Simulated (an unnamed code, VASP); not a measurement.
## Nb: VASP beside the unnamed code

```
Nb
1.0
     1.56755    0.90503    2.12357
    -1.56755    0.90503    2.12357
     0.00000   -1.81005    2.12357
Nb
1
Direct
  0.00000 0.00000 0.00000
```

Alike in both runs: task relaxation of cell and atoms; functional PBEsol; k mesh 21 × 21 × 21; occupations gaussian, width 0.1 eV; no spin polarisation.

```csv
,VASP,unnamed code
version,VASP 6.6.1,unnamed code
potentials or method,"VASP PAW PBE potentials, release 64 (Nb_sv), cutoff 500 eV","scalar-relativistic, plane waves, PAW"
valence electrons in the cell,13,13
```

|  | VASP | unnamed code | unnamed code less VASP |
| --- | --- | --- | --- |
| gap on the k mesh at the Fermi level, each at its own relaxed structure (eV) | none | none | - |
| relaxed volume (Å³/atom) | 17.87 | 17.91 | +0.034 |
| relaxed cell length with the largest relative difference (Å) | 2.776 | 2.777 | +0.0013 |

VASP's potentials were made for PBE, not for PBEsol. A gap of «none» marks a metal or a gap that the smearing closes.
